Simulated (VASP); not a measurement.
YHg2, 3 atoms in the cell. The typed cell holds 3 atoms: a = 4.771 Å, b = 4.771 Å, c = 3.536 Å, α = 90.00°, β = 90.00°, γ = 120.00°. 

| Quantity | Value |
| --- | --- |
| Program | VASP 6.6.1 |
| Task | single point |
| Functional | PBEsol |
| Potentials or basis | VASP PAW PBE potentials, release 64 (Y_sv, Hg_sv_GW) |
| Cutoff | 500 eV |
| k mesh | 5 × 5 × 6 |
| Occupations | methfessel-paxton, width 0.01 eV |
| Spin | no spin polarisation |
| Dipole correction | no |
| Further INCAR settings | ALGO = Normal; EDIFF = 1e-06; NBANDS = 32 |

Potentials or basis: VASP PAW PBE potentials, release 64 (Y_sv, Hg_sv_GW).

Command:

```bash
$ cat potpaw_PBE.64/Y_sv/POTCAR potpaw_PBE.64/Hg_sv_GW/POTCAR > POTCAR
$ mpirun -np 1 vasp_std > vasp.out
```

Hardware: 1 thread of Intel(R) Xeon(R) Platinum 8488C (Sapphire Rapids), with other jobs on the host.

Problem. How long does it take, and how much memory?

Solution. It took 88 s on 1 thread of Intel(R) Xeon(R) Platinum 8488C (Sapphire Rapids), on a shared host, peak memory 0.32 GiB. Counts: scf iterations 13, k points 76.
